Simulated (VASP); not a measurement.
Al, 4 atoms in the cell. It takes space group P6_3/mmc (No. 194, hexagonal). Conventional cell: a = 2.814 Å, b = 2.814 Å, c = 11.237 Å, α = 90.00°, β = 90.00°, γ = 120.00°. Al (site symmetry -3m) has 12 Al at 2.81 to 3.25 Å within 3.7 Å. Al (site symmetry -6m2) has 12 Al at 2.81 to 3.25 Å within 3.7 Å. This isn't the form of Al at room conditions, which is fcc.

| Property | Result |
| --- | --- |
| Program | VASP 6.6.1 |
| Task | single point |
| Functional | PBE |
| Dispersion | D3(BJ) |
| Potentials or basis | VASP PAW PBE potentials, release 64 (Al) |
| Cutoff | 520 eV |
| k mesh | 18 × 18 × 4 |
| Occupations | gaussian, width 0.15 eV |
| Spin | no spin polarisation |
| Dipole correction | no |
| Further INCAR settings | ALGO = Normal; EDIFF = 1e-06; NBANDS = 14 |

Potentials or basis: VASP PAW PBE potentials, release 64 (Al).

Command:

```bash
$ cat potpaw_PBE.64/Al/POTCAR > POTCAR
$ mpirun -np 1 vasp_std > vasp.out
```

Hardware: 1 thread of Intel(R) Xeon(R) Platinum 8259CL CPU @ 2.50GHz (Skylake/Cascade Lake) (shared host).

**Question.** How long does it take, and how much memory?

**Answer.** Run time: 97 s on 1 thread of Intel(R) Xeon(R) Platinum 8259CL CPU @ 2.50GHz (Skylake/Cascade Lake), on a shared host, peak memory 0.25 GiB. Counts: scf iterations 10, k points 111.
